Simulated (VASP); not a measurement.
# Pb (Fd-3m) in VASP: notebook

The runs below take Pb through single point, with PBEsol.

Everything below comes from runs of VASP 6.6.1. Logs are shortened: lines on timing, memory, paths and dates and some standing lists are left out, and cuts for length are marked.

## 1. The cell of the first run

It takes space group Fd-3m (No. 227, cubic). The conventional cell has a = 6.475 Å, b = 6.475 Å, c = 6.475 Å, α = 90.00°, β = 90.00°, γ = 90.00°. Pb (site symmetry -43m) has 4 Pb at 2.80 Å within 3.7 Å.

## 2. Single point, PBEsol

File INCAR:

```
PREC     = Accurate       # precision mode
ENCUT    = 520            # plane-wave cutoff, eV
EDIFF    = 1E-6           # SCF threshold, eV
ISMEAR   = 0              # smearing method
SIGMA    = 0.1            # smearing width, eV
LREAL    = F              # projectors in reciprocal space
LASPH    = T              # aspherical terms in the spheres
NELM     = 100            # most SCF steps
ALGO     = Normal         # electronic algorithm
ISIF     = 2              # what is computed and relaxed
LWAVE    = F              # write WAVECAR
LCHARG   = F              # write CHGCAR
GGA      = PS             # functional
NBANDS   = 21             # bands
```

File KPOINTS:

```
Automatic mesh
0
Gamma
  6 6 6
```

File POSCAR:

```
Pb
1.0
    0.0000000000      3.2376298836      3.2376298836
    3.2376298836      0.0000000000      3.2376298836
    3.2376298836      3.2376298836      0.0000000000
Pb
2
Direct
    0.5000000000      0.5000000000      0.5000000000
    0.7500000000      0.7500000000      0.7500000000
```

Potentials or basis: VASP PAW PBE potentials, release 64 (Pb_d).

Command:

```
$ cat potpaw_PBE.64/Pb_d/POTCAR > POTCAR
$ mpirun -np 1 vasp_std > vasp.out
```

OUTCAR:

```text
PREC = Accurate
   ENCUT = 520
   EDIFF = 1E-6
   ISMEAR = 0
   LREAL = F
   LASPH = T
   NELM = 100
   ISIF = 2
   GGA = PS

 ion  position               nearest neighbor table
   1  0.500  0.500  0.500-   2 2.80   2 2.80   2 2.80   2 2.80
   2  0.750  0.750  0.750-   1 2.80   1 2.80   1 2.80   1 2.80

  LATTYP: Found a face centered cubic cell.
 ALAT       =     6.4752597672

  Lattice vectors:

 A1 = (   0.0000000000,   3.2376298836,   3.2376298836)
 A2 = (   3.2376298836,   0.0000000000,   3.2376298836)
 A3 = (   3.2376298836,   3.2376298836,   0.0000000000)

Analysis of symmetry for initial positions (statically):
=====================================================================
 Subroutine PRICEL returns:
 Original cell was already a primitive cell.

 Routine SETGRP: Setting up the symmetry group for a
 face centered cubic supercell.

 Subroutine GETGRP returns: Found 48 space group operations
 (whereof 24 operations were pure point group operations)
 out of a pool of 48 trial point group operations.

The static configuration has the point symmetry T_d .
 The point group associated with its full space group is O_h .

Analysis of symmetry for dynamics (positions and initial velocities):
=====================================================================
 Subroutine PRICEL returns:
 Original cell was already a primitive cell.

 Routine SETGRP: Setting up the symmetry group for a
 face centered cubic supercell.

 Subroutine GETGRP returns: Found 48 space group operations
 (whereof 24 operations were pure point group operations)
 out of a pool of 48 trial point group operations.

The dynamic configuration has the point symmetry T_d .
 The point group associated with its full space group is O_h .

 Subroutine INISYM returns: Found 48 space group operations
 (whereof 24 operations are pure point group operations),
 and found     1 'primitive' translations

----------------------------------------------------------------------------------------

                                     Primitive cell

  volume of cell :      67.8753

  direct lattice vectors                    reciprocal lattice vectors
     0.000000000  3.237629884  3.237629884    -0.154433959  0.154433959  0.154433959
     3.237629884  0.000000000  3.237629884     0.154433959 -0.154433959  0.154433959
     3.237629884  3.237629884  0.000000000     0.154433959  0.154433959 -0.154433959

  length of vectors
     4.578700091  4.578700091  4.578700091     0.267487463  0.267487463  0.267487463

  position of ions in fractional coordinates (direct lattice)
     0.500000000  0.500000000  0.500000000
     0.750000000  0.750000000  0.750000000

  ion indices of the primitive-cell ions
   primitive index   ion index
                 1           1
                 2           2

----------------------------------------------------------------------------------------

 KPOINTS: Automatic mesh

Automatic generation of k-mesh.
 Grid dimensions read from file:
 generate k-points for:    6    6    6

 Generating k-lattice:

  Cartesian coordinates                     Fractional coordinates (reciprocal lattice)
    -0.025738993  0.025738993  0.025738993     0.166666667  0.000000000  0.000000000
     0.025738993 -0.025738993  0.025738993     0.000000000  0.166666667  0.000000000
     0.025738993  0.025738993 -0.025738993     0.000000000  0.000000000  0.166666667

  Length of vectors
     0.044581244  0.044581244  0.044581244

  Shift w.r.t. Gamma in fractional coordinates (k-lattice)
     0.000000000  0.000000000  0.000000000

 Subroutine IBZKPT returns following result:
 ===========================================

 Found     16 irreducible k-points:

 Following reciprocal coordinates:
            Coordinates               Weight
  0.000000  0.000000  0.000000      1.000000
  0.166667  0.000000  0.000000      8.000000
  0.333333  0.000000  0.000000      8.000000
  0.500000  0.000000  0.000000      4.000000
  0.166667  0.166667  0.000000      6.000000
  0.333333  0.166667  0.000000     24.000000
[... 8 lines left out ...]
 -0.333333  0.333333  0.166667     24.000000
 -0.333333  0.500000  0.166667     12.000000
   k-points           NKPTS =     16   k-points in BZ     NKDIM =     16   number of bands    NBANDS=     21
   number of dos      NEDOS =    301   number of ions     NIONS =      2
   total plane-waves  NPLWV =  46656
   dimension x,y,z NGX =    36 NGY =   36 NGZ =   36
   dimension x,y,z NGXF=    72 NGYF=   72 NGZF=   72
   ions per type =               2
   NGX,Y,Z   is equivalent  to a cutoff of  13.07, 13.07, 13.07 a.u.
   NGXF,Y,Z  is equivalent  to a cutoff of  26.14, 26.14, 26.14 a.u.
 SYSTEM =  unknown system
   PREC   = accura    normal or accurate (medium, high low for compatibility)
   ISTART =      0    job   : 0-new  1-cont  2-samecut
   ICHARG =      2    charge: 1-file 2-atom 10-const
   ISPIN  =      1    spin polarized calculation?
   LNONCOLLINEAR =      F non collinear calculations
   LSORBIT =      F    spin-orbit coupling
   LASPH  =      T    aspherical Exc in radial PAW
   ENCUT  =  520.0 eV  38.22 Ry    6.18 a.u.   8.51  8.51  8.51*2*pi/ulx,y,z
   NELM   =    100;   NELMIN=  2; NELMDL= -5     # of ELM steps
   EDIFF  = 0.1E-05   stopping-criterion for ELM
   LREAL  =      F    real-space projection
   EDIFFG = 0.1E-04   stopping-criterion for IOM
   NSW    =      0    number of steps for IOM
   IBRION =     -1    ionic relax: 0-MD 1-quasi-New 2-CG
   NFREE  =      0    steps in history (QN), initial steepest desc. (CG)
   ISIF   =      2    stress and relaxation
   ISYM   =      2    0-nonsym 1-usesym 2-fastsym
   POTIM  = 0.5000    time-step for ionic-motion
   TEBEG  =    0.0;   TEEND  =   0.0 temperature during run
   PSTRESS=    0.0 pullay stress
   NELECT =      28.0000    total number of electrons
   NUPDOWN=      -1.0000    fix difference up-down
   EMIN   =  10.00;   EMAX   =-10.00  energy-range for DOS
   EFERMI =   0.00;   METHOD = LEGACY
   ISMEAR =     0;   SIGMA  =   0.10  broadening in eV -4-tet -1-fermi 0-gaus
   EFERMI_NEDOS =   21; number of points for ismear=-14 and -15
   IALGO  =     38    algorithm
   IMIX   =      4    mixing-type and parameters
     AMIX     =   0.40;   BMIX     =  1.00
     AMIX_MAG =   1.60;   BMIX_MAG =  1.00
  volume/ion in A,a.u.               =      33.94       229.02
  Fermi-wavevector in a.u.,A,eV,Ry     =   1.218682  2.302975 20.207172  1.485185
  Thomas-Fermi vector in A             =   2.353960
   LORBIT       =      0    0 simple, 1 ext, 2 COOP (PROOUT), +10 PAW based schemes
   GGA     = PS    functional components
   LHFCALC =     F    Hartree Fock is set to
   AEXX    =    0.0000 exact exchange contribution
   IVDW    =     0    specifies the selected vdW correction
   LEPSILON=     F    determine dielectric tensor
   LRPA    =     F    only Hartree local field effects (RPA)
 non-spin polarized calculation
 Gauss-broadening in eV      SIGMA  =   0.10
  energy-cutoff  :      520.00
  volume of cell :       67.88
 maximum number of plane-waves:      1853
 NGX is ok and might be reduce to    36
   NGX = 17   NGY = 17   NGZ = 17

 number of electron      28.0000005 magnetization

 Free energy of the ion-electron system (eV)
  ---------------------------------------------------
  ext. energy  EPLUGINS =         0.00000000
  ---------------------------------------------------
  free energy    TOTEN  =        -6.96820263 eV

  energy without entropy =       -6.96303154  energy(sigma->0) =       -6.96561709

 E-fermi :   5.9053     XC(G=0):  -9.4265

 val. band max:        5.7417904797   @ k =  -0.1667   0.1667   0.0000
 cond. band min:       5.9427906480   @ k =   0.1667   0.0000   0.0000
 fundamental gap:      0.2010001682
 Fermi energy:         5.9052941170

 k-point     1 :       0.0000    0.0000    0.0000
  band No.  band energies     occupation
      1     -11.6293      2.00000
      2     -11.6293      2.00000
      3     -11.6293      2.00000
      4     -11.5166      2.00000
      5     -11.5166      2.00000
      6     -10.8433      2.00000
[... 13 lines left out ...]
     20      13.9863      0.00000
     21      13.9863      0.00000

 k-point     2 :       0.1667    0.0000    0.0000
  band No.  band energies     occupation
      1     -11.6659      2.00000
      2     -11.6659      2.00000
      3     -11.6221      2.00000
      4     -11.4610      2.00000
      5     -11.4610      2.00000
      6     -10.8877      2.00000
[... 13 lines left out ...]
     20      13.3255      0.00000
     21      13.3256      0.00000

 k-point     3 :       0.3333    0.0000    0.0000
  band No.  band energies     occupation
      1     -11.6957      2.00000
      2     -11.6957      2.00000
      3     -11.6074      2.00000
      4     -11.4013      2.00000
      5     -11.4013      2.00000
      6     -10.9341      2.00000
[... 13 lines left out ...]
     20      13.7677      0.00000
     21      13.7677      0.00000

 k-point     4 :       0.5000    0.0000    0.0000
  band No.  band energies     occupation
      1     -11.7019      2.00000
      2     -11.7019      2.00000
      3     -11.5997      2.00000
      4     -11.3857      2.00000
      5     -11.3857      2.00000
      6     -10.9642      2.00000
[... 13 lines left out ...]
     20      14.8688      0.00000
     21      14.8701      0.00000

 k-point     5 :       0.1667    0.1667    0.0000
  band No.  band energies     occupation
      1     -11.6654      2.00000
      2     -11.6572      2.00000
      3     -11.6572      2.00000
      4     -11.4661      2.00000
      5     -11.3996      2.00000
      6     -11.0173      2.00000
[... 13 lines left out ...]
     20      12.0925      0.00000
     21      14.7057      0.00000
[... 190 lines left out ...]
     20      15.3326      0.00000
     21      17.0195      0.00000

 k-point    14 :       0.5000    0.3333    0.1667
  band No.  band energies     occupation
      1     -11.7476      2.00000
      2     -11.7397      2.00000
      3     -11.5335      2.00000
      4     -11.3349      2.00000
      5     -11.2295      2.00000
      6     -11.2018      2.00000
[... 13 lines left out ...]
     20      14.3578      0.00000
     21      15.7519      0.00000

 k-point    15 :      -0.3333    0.3333    0.1667
  band No.  band energies     occupation
      1     -11.7787      2.00000
      2     -11.7472      2.00000
      3     -11.4702      2.00000
      4     -11.2807      2.00000
      5     -11.2131      2.00000
      6     -11.2098      2.00000
[... 13 lines left out ...]
     20      15.4366      0.00000
     21      15.5415      0.00000

 k-point    16 :      -0.3333    0.5000    0.1667
  band No.  band energies     occupation
      1     -11.7643      2.00000
      2     -11.7643      2.00000
      3     -11.4068      2.00000
      4     -11.4068      2.00000
      5     -11.1555      2.00000
      6     -11.1555      2.00000
[... 13 lines left out ...]
     20      15.7237      0.00000
     21      16.5263      0.00000

------------------------ aborting loop because EDIFF is reached ----------------------------------------

  FORCE on cell =-STRESS in cart. coord.  units (eV):
  Direction    XX          YY          ZZ          XY          YZ          ZX
  --------------------------------------------------------------------------------------
  -------------------------------------------------------------------------------------
  Total        4.0541250      4.0541250      4.0541250     -0.0000000      0.0000000     -0.0000000
  in kB       95.6965155     95.6965155     95.6965155     -0.0000000      0.0000000     -0.0000000
  external PRESSURE =      95.6965155 kB  Pullay stress =       0.0000000 kB

 VOLUME and BASIS-vectors are now :
 -----------------------------------------------------------------------------
  energy-cutoff  :      520.00
  volume of cell :       67.88
      direct lattice vectors                 reciprocal lattice vectors
     0.000000000  3.237629884  3.237629884    -0.154433959  0.154433959  0.154433959
     3.237629884  0.000000000  3.237629884     0.154433959 -0.154433959  0.154433959
     3.237629884  3.237629884  0.000000000     0.154433959  0.154433959 -0.154433959

 POSITION                                       TOTAL-FORCE (eV/Angst)
 -----------------------------------------------------------------------------------
      3.23763      3.23763      3.23763         0.000000     -0.000000      0.000000
      4.85644      4.85644      4.85644        -0.000000      0.000000     -0.000000
 -----------------------------------------------------------------------------------
    total drift:                                0.000000      0.000000      0.000000

  FREE ENERGIE OF THE ION-ELECTRON SYSTEM (eV)
  ---------------------------------------------------
  free  energy   TOTEN  =        -6.9682026340 eV

  energy  without entropy=       -6.9630315420  energy(sigma->0) =       -6.96561709
```

Wall time 8.7 s (1 thread of Intel Xeon 6975P-C (Granite Rapids), shared host); peak memory 0.2 GiB.

Results:

```yaml
Free_energy: -6.9682 eV
Pressure: 9.6 GPa
Band_gap_on_the_k_mesh: zero (band 14 reaches 6.50 eV, above the bottom of band 15 at 5.11 eV)
```

Caveat: the PAW data sets were made with another functional, which shifts forces and pressure a little; spin-orbit coupling is left out, which moves the levels of the heavy elements.

## 3. Single point, PBEsol

This run uses another cell than the first one, of 41.30 Å³/atom, 1.217 times its volume.

File INCAR:

```
SYSTEM = Pb
  PREC = Accurate
  ENCUT = 520
  EDIFF = 1E-7
  ISMEAR = 0
  SIGMA = 0.1
  LREAL = .False.
  LASPH = .True.
  NELM = 80
  ALGO = Normal
  ISIF = 2
  LWAVE = .False.
  LCHARG = .True.
  GGA = PS
  LELF = .True.
  LVHAR = .True.
  NBANDS = 21
```

File KPOINTS:

```
regular mesh
0
Gamma
  6 6 6
  0 0 0
```

File POSCAR:

```
Pb
1.0
    0.0000000000      3.4566534507      3.4566534507
    3.4566534507      0.0000000000      3.4566534507
    3.4566534507      3.4566534507      0.0000000000
Pb
2
Direct
    0.5000000000      0.5000000000      0.5000000000
    0.7500000000      0.7500000000      0.7500000000
```

Potentials or basis: VASP PAW PBE potentials, release 64 (Pb_d).

Command:

```
$ cat potpaw_PBE.64/Pb_d/POTCAR > POTCAR
$ mpirun -np 1 vasp_std > vasp.out
```

Wall time 10 s (1 thread of Intel Xeon 6975P-C (Granite Rapids), shared host); peak memory 0.2 GiB.

Results (log left out):

```yaml
Free_energy: -7.3382 eV
Pressure: 0.0 GPa
Band_gap_on_the_k_mesh: zero (band 14 reaches 4.42 eV, above the bottom of band 15 at 3.30 eV)
```

Levels at points of the mesh, in eV from the Fermi level:
```
           k point  band 12  band 13  band 14  band 15  band 16  band 17
(0.00, 0.00, 0.00)    -3.94     0.48     0.48     0.48     2.48     2.48
(0.50, 0.00, 0.00)    -7.01    -0.91    -0.65    -0.65     3.58     3.58
(0.50, 0.50, 0.00)    -8.38    -1.85    -1.85     0.91     0.91     7.16
```

Caveat: the PAW data sets were made with another functional, which shifts forces and pressure a little; spin-orbit coupling is left out, which moves the levels of the heavy elements.
